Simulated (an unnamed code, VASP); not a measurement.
# Zn: VASP beside the unnamed code

```
Zn
1.0
     2.55821    0.00000    0.00000
    -1.27910    2.21547    0.00000
     0.00000    0.00000    5.14457
Zn
2
Direct
  0.33333 0.66667 0.25000
  0.66667 0.33333 0.75000
```

Change from the starting cell: strain -0.040 along x and y, +0.040 along z, atoms carried along.

Alike in both runs: task single point; functional PBE; k mesh 24 × 24 × 10; occupations gaussian, width 0.15 eV; no spin polarisation.

|  | VASP | unnamed code |
| --- | --- | --- |
| version | VASP 6.6.1 | unnamed code |
| potentials or method | VASP PAW PBE potentials, release 64 (Zn) | scalar-relativistic, plane waves, PAW |
| plane-wave cutoff (eV) | 520 | 420 |
| valence electrons in the cell | 24 | 24 |

```csv
,VASP,unnamed code,unnamed code less VASP
gap on the k mesh at the Fermi level (eV),none,none,-
pressure (GPa),6.8,5.7,-1.04
"traceless stress, the component that is largest in VASP (GPa)",-4.78,-4.54,+0.247
```

A gap of «none» marks a metal or a gap that the smearing closes. The functional is the same, so the differences come from potentials, cutoffs and numerics.

Run times:

|  | VASP | unnamed code |
| --- | --- | --- |
| wall time | not given | 10 s |
| run on | 1 core | 1 thread |
| processor | AMD EPYC 9R45 (Zen 5) | Arm Neoverse V2 |
| launch command | `mpirun -np 1 vasp_std > vasp.out` | `dft run input.yaml --threads 1 --pin off --max-ram 2560MiB --backend cpu --events-out ev --progress --plain --runs-dir out` |

Each run was timed once on a shared host, so it is rough. A time includes anything else that the run computed. The unnamed code was a development build.
